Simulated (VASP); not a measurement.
# MgTl2 (Fd-3m) in VASP: relaxation of cell and atoms with PBE

Aim: the relaxation of cell and atoms of MgTl2 with PBE.

Program: VASP 6.6.1. These are calculated values, not measurements. Logs are shortened: lines on timing, memory, paths and dates and some standing lists are left out, and cuts for length are marked.

## 1. The cell of the first run

It takes space group Fd-3m (No. 227, cubic). Conventional cell: a = 8.527 Å, b = 8.527 Å, c = 8.527 Å, α = 90.00°, β = 90.00°, γ = 90.00°. Mg (site symmetry -43m) has 12 Tl at 3.54 Å and 4 Mg at 3.69 Å within 4.6 Å. Tl (site symmetry -3m) has 6 Tl at 3.01 Å and 6 Mg at 3.54 Å within 4.0 Å.

## 2. Relaxation of cell and atoms, PBE

INCAR

```
  PREC = Accurate
  ENCUT = 840
  EDIFF = 1E-7
  ISMEAR = 0
  SIGMA = 0.1
  LREAL = F
  LASPH = T
  NELM = 120
  ALGO = Normal
  ISIF = 3
  LWAVE = F
  LCHARG = F
  GGA = PE
  IBRION = 2
  NSW = 90
  EDIFFG = -0.04
  GGA_COMPAT = F
  NELMIN = 4
```

KPOINTS

```
regular mesh
0
Gamma
  4 4 4
```

POSCAR

```
MgTl2
1.0
    0.0000000000      4.2635385387      4.2635385387
    4.2635385387      0.0000000000      4.2635385387
    4.2635385387      4.2635385387      0.0000000000
Mg Tl
2 4
Direct
    0.0000000000      0.0000000000      0.0000000000
    0.2500000000      0.2500000000      0.2500000000
    0.6250000000      0.6250000000      0.6250000000
    0.1250000000      0.6250000000      0.6250000000
    0.6250000000      0.6250000000      0.1250000000
    0.6250000000      0.1250000000      0.6250000000
```

Potentials or basis: VASP PAW PBE potentials, release 64 (Mg_sv, Tl_d).

Started as:

```bash
$ cat potpaw_PBE.64/Mg_sv/POTCAR potpaw_PBE.64/Tl_d/POTCAR > POTCAR
$ mpirun -np 1 vasp_std > vasp.out
```

OUTCAR:

```text
PREC = Accurate
   ENCUT = 840
   EDIFF = 1E-7
   ISMEAR = 0
   LREAL = F
   LASPH = T
   NELM = 120
   ISIF = 3
   GGA = PE
   IBRION = 2
   NSW = 90
   EDIFFG = -0.04
   NELMIN = 4

 ion  position               nearest neighbor table
   1  0.000  0.000  0.000-
   2  0.250  0.250  0.250-
   3  0.625  0.625  0.625-   4 3.01   5 3.01   6 3.01   5 3.01   6 3.01   4 3.01
   4  0.125  0.625  0.625-   3 3.01   5 3.01   6 3.01   3 3.01   5 3.01   6 3.01
   5  0.625  0.625  0.125-   3 3.01   3 3.01   4 3.01   6 3.01   6 3.01   4 3.01
   6  0.625  0.125  0.625-   3 3.01   5 3.01   3 3.01   4 3.01   5 3.01   4 3.01

  LATTYP: Found a face centered cubic cell.
 ALAT       =     8.5270770774

  Lattice vectors:

 A1 = (   0.0000000000,   4.2635385387,   4.2635385387)
 A2 = (   4.2635385387,   0.0000000000,   4.2635385387)
 A3 = (   4.2635385387,   4.2635385387,   0.0000000000)

Analysis of symmetry for initial positions (statically):
=====================================================================
 Subroutine PRICEL returns:
 Original cell was already a primitive cell.

 Routine SETGRP: Setting up the symmetry group for a
 face centered cubic supercell.

 Subroutine GETGRP returns: Found 48 space group operations
 (whereof 24 operations were pure point group operations)
 out of a pool of 48 trial point group operations.

The static configuration has the point symmetry T_d .
 The point group associated with its full space group is O_h .

Analysis of symmetry for dynamics (positions and initial velocities):
=====================================================================
 Subroutine PRICEL returns:
 Original cell was already a primitive cell.

 Routine SETGRP: Setting up the symmetry group for a
 face centered cubic supercell.

 Subroutine GETGRP returns: Found 48 space group operations
 (whereof 24 operations were pure point group operations)
 out of a pool of 48 trial point group operations.

The dynamic configuration has the point symmetry T_d .
 The point group associated with its full space group is O_h .

 Subroutine INISYM returns: Found 48 space group operations
 (whereof 24 operations are pure point group operations),
 and found     1 'primitive' translations

----------------------------------------------------------------------------------------

                                     Primitive cell

  volume of cell :     155.0032

  direct lattice vectors                    reciprocal lattice vectors
     0.000000000  4.263538539  4.263538539    -0.117273480  0.117273480  0.117273480
     4.263538539  0.000000000  4.263538539     0.117273480 -0.117273480  0.117273480
[... 63 lines left out ...]
   ions per type =               2   4
   NGX,Y,Z   is equivalent  to a cutoff of  16.54, 16.54, 16.54 a.u.
   NGXF,Y,Z  is equivalent  to a cutoff of  33.09, 33.09, 33.09 a.u.
 SYSTEM =  unknown system
   PREC   = accura    normal or accurate (medium, high low for compatibility)
   ISTART =      0    job   : 0-new  1-cont  2-samecut
   ICHARG =      2    charge: 1-file 2-atom 10-const
   ISPIN  =      1    spin polarized calculation?
   LNONCOLLINEAR =      F non collinear calculations
   LSORBIT =      F    spin-orbit coupling
   LASPH  =      T    aspherical Exc in radial PAW
   ENCUT  =  840.0 eV  61.74 Ry    7.86 a.u.  14.25 14.25 14.25*2*pi/ulx,y,z
   NELM   =    120;   NELMIN=  4; NELMDL= -5     # of ELM steps
   EDIFF  = 0.1E-06   stopping-criterion for ELM
   LREAL  =      F    real-space projection
   EDIFFG = -.4E-01   stopping-criterion for IOM
   NSW    =     90    number of steps for IOM
   IBRION =      2    ionic relax: 0-MD 1-quasi-New 2-CG
   NFREE  =      1    steps in history (QN), initial steepest desc. (CG)
   ISIF   =      3    stress and relaxation
   ISYM   =      2    0-nonsym 1-usesym 2-fastsym
   POTIM  = 0.5000    time-step for ionic-motion
   TEBEG  =    0.0;   TEEND  =   0.0 temperature during run
   PSTRESS=    0.0 pullay stress
   NELECT =      72.0000    total number of electrons
   NUPDOWN=      -1.0000    fix difference up-down
   EMIN   =  10.00;   EMAX   =-10.00  energy-range for DOS
   EFERMI =   0.00;   METHOD = LEGACY
   ISMEAR =     0;   SIGMA  =   0.10  broadening in eV -4-tet -1-fermi 0-gaus
   EFERMI_NEDOS =   21; number of points for ismear=-14 and -15
   IALGO  =     38    algorithm
   IMIX   =      4    mixing-type and parameters
     AMIX     =   0.40;   BMIX     =  1.00
     AMIX_MAG =   1.60;   BMIX_MAG =  1.00
  volume/ion in A,a.u.               =      25.83       174.34
  Fermi-wavevector in a.u.,A,eV,Ry     =   1.267862  2.395913 21.871028  1.607475
  Thomas-Fermi vector in A             =   2.400988
   LORBIT       =      0    0 simple, 1 ext, 2 COOP (PROOUT), +10 PAW based schemes
   GGA     = PE    functional components
   LHFCALC =     F    Hartree Fock is set to
   AEXX    =    0.0000 exact exchange contribution
   IVDW    =     0    specifies the selected vdW correction
   LEPSILON=     F    determine dielectric tensor
   LRPA    =     F    only Hartree local field effects (RPA)
 conjugate gradient relaxation of ions
 non-spin polarized calculation
 Gauss-broadening in eV      SIGMA  =   0.10
  energy-cutoff  :      840.00
  volume of cell :      155.00
 maximum number of plane-waves:      8616
 NGX is ok and might be reduce to    60

--------------------------------------- Ionic step        1  -------------------------------------------

 number of electron      71.9999989 magnetization

 Free energy of the ion-electron system (eV)
  ---------------------------------------------------
  ext. energy  EPLUGINS =         0.00000000
  ---------------------------------------------------
  free energy    TOTEN  =       -10.15060817 eV

  energy without entropy =      -10.12790826  energy(sigma->0) =      -10.13925821

 E-fermi :   5.5387     XC(G=0):  -9.8837

 val. band max:        5.4418902702   @ k =   0.5000   0.0000   0.0000
 cond. band min:       5.5504411026   @ k =   0.2500   0.2500   0.0000
 fundamental gap:      0.1085508324
 Fermi energy:         5.5387022530

 k-point     1 :       0.0000    0.0000    0.0000
  band No.  band energies     occupation
      1     -70.9122      2.00000
      2     -70.9121      2.00000
      3     -37.6729      2.00000
      4     -37.6729      2.00000
      5     -37.6729      2.00000
      6     -37.6714      2.00000
[... 436 lines left out ...]
--------------------------------------- Ionic step        3  -------------------------------------------

 number of electron      71.9999999 magnetization

 Free energy of the ion-electron system (eV)
  ---------------------------------------------------
  ext. energy  EPLUGINS =         0.00000000
  ---------------------------------------------------
  free energy    TOTEN  =       -10.73645013 eV

  energy without entropy =      -10.69559411  energy(sigma->0) =      -10.71602212

 E-fermi :   3.9774     XC(G=0):  -9.0971

 val. band max:        3.9401130455   @ k =   0.5000   0.2500   0.0000
 cond. band min:       4.0772252072   @ k =   0.2500   0.0000   0.0000
 fundamental gap:      0.1371121617
 Fermi energy:         3.9774247289

 k-point     1 :       0.0000    0.0000    0.0000
  band No.  band energies     occupation
      1     -72.6263      2.00000
      2     -72.6262      2.00000
      3     -39.3916      2.00000
      4     -39.3916      2.00000
      5     -39.3916      2.00000
      6     -39.3908      2.00000
[... 390 lines left out ...]
  FREE ENERGIE OF THE ION-ELECTRON SYSTEM (eV)
  ---------------------------------------------------
  free  energy   TOTEN  =       -10.7364501296 eV

  energy  without entropy=      -10.6955941110  energy(sigma->0) =      -10.71602212

 reached required accuracy - stopping structural energy minimisation
```

CONTCAR:

```text
MgTl2
   1.00000000000000
    -0.0000000000000000    4.5284696996473892    4.5284696996473892
     4.5284696996473892    0.0000000000000000    4.5284696996473892
     4.5284696996473892    4.5284696996473892    0.0000000000000000
  Mg              Tl
     2     4
Direct
     0.0000000000000000    0.0000000000000000    0.0000000000000000
     0.2500000000000000    0.2500000000000000    0.2500000000000000
     0.6250000000000000    0.6250000000000000    0.6250000000000000
     0.1250000000000000    0.6250000000000000    0.6250000000000000
     0.6250000000000000    0.6250000000000000    0.1250000000000000
     0.6250000000000000    0.1250000000000000    0.6250000000000000

  0.00000000E+00  0.00000000E+00  0.00000000E+00
  0.00000000E+00  0.00000000E+00  0.00000000E+00
  0.00000000E+00  0.00000000E+00  0.00000000E+00
  0.00000000E+00  0.00000000E+00  0.00000000E+00
  0.00000000E+00  0.00000000E+00  0.00000000E+00
  0.00000000E+00  0.00000000E+00  0.00000000E+00
```

Wall time 5.7 min (1 thread of Intel Xeon Platinum 8259CL at 2.50GHz (Skylake/Cascade Lake), shared host); peak memory 0.56 GiB.

What came out:

- Free energy: -10.7365 eV
- Relaxed volume: 30.96 Å³/atom
- Relaxed cell: a = 6.404 Å, b = 6.404 Å, c = 6.404 Å, α = 60.00°, β = 60.00°, γ = 60.00°
- Space group after relaxing (to 0.1 Å): Fd-3m (No. 227)
- Energy gained by relaxing: 97.6 meV/atom
- Ionic steps: 3
- Pressure after relaxing: 0.0 GPa
- Band gap on the k mesh: zero (bands 36 and 37 overlap by 2.22 eV)

Step by step:
| step | energy change (eV) | largest force (eV/Å) | pressure (GPa) | volume (Å³) |
| --- | --- | --- | --- | --- |
| 1 | 0.0000 | 0.0000 | 7.47 | 155.00 |
| 2 | -0.5844 | 0.0000 | 0.26 | 183.62 |
| 3 | -0.5858 | 0.0000 | -0.03 | 185.73 |

Final structure:
```xyz
6
Lattice="0.0000 4.5285 4.5285 4.5285 0.0000 4.5285 4.5285 4.5285 0.0000" Properties=species:S:1:pos:R:3 pbc="T T T"
Mg    0.0000    0.0000    0.0000
Mg    2.2642    2.2642    2.2642
Tl    5.6606    5.6606    5.6606
Tl    5.6606    3.3964    3.3964
Tl    3.3964    3.3964    5.6606
Tl    3.3964    5.6606    3.3964
```

Caveat: the volume moved by over 15 % at a fixed basis, so the end points are rough; spin-orbit coupling is left out, which moves the levels of the heavy elements.

The gap in the log of VASP goes by the Fermi energy; the results here count the filled bands.